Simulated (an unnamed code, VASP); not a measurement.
**BaMg2N2: VASP beside the unnamed code**

```xyz
5
Lattice="4.0785 0.0000 0.0000 -2.0393 3.5321 0.0000 0.0000 0.0000 7.6048" Properties=species:S:1:pos:R:3 pbc="T T T"
Ba    0.0000    0.0000    0.0000
Mg    0.0000    2.3547    3.8024
Mg    2.0393    1.1774    3.8024
N     0.0000    0.0000    2.1422
N     0.0000    0.0000    5.4626
```

Alike in both runs: task single point; functional PBE; k mesh 6 × 6 × 2; occupations gaussian, width 0.1 eV; no spin polarisation.

|  | VASP | unnamed code |
| --- | --- | --- |
| version | VASP 6.6.1 | unnamed code |
| potentials or method | VASP PAW PBE potentials, release 64 (Ba_sv, Mg_sv, N) | scalar-relativistic, plane waves, PAW |
| plane-wave cutoff (eV) | 840 | 420 |
| valence electrons in the cell | 40 | 40 |

|  | VASP | unnamed code | unnamed code less VASP |
| --- | --- | --- | --- |
| gap on the k mesh at the Fermi level (eV) | none | none | - |
| pressure (GPa) | 4.5 | 3.1 | -1.46 |
| traceless stress, the component that is largest in VASP (GPa) | -3.35 | -6.62 | -3.265 |
| rms of the force components (eV/Å) | 1.734 | 1.440 | -0.2941 |

Atom by atom the forces differ by 0.294 eV/Å (rms over components). A gap of «none» marks a metal or a gap that the smearing closes.

The k mesh is coarse, so the values compare programs but aren't converged. Neither program's run includes spin-orbit coupling.

Cost of the runs:

|  | VASP | unnamed code |
| --- | --- | --- |
| wall time | not given | 2 s |
| run on | 1 core | 1 thread |
| processor | AMD EPYC 9R14 (Zen 4) | Arm Neoverse V2 |
| launch command | `mpirun -np 1 vasp_std > vasp.out` | `dft run input.yaml --threads 1 --pin off --max-ram 2048MiB --backend cpu --events-out ev --progress --plain --runs-dir out` |

Each run was timed once on a shared host, so it is rough. A run may also have computed things that aren't shown. The unnamed code was a development build. These times show the scale of the cost.
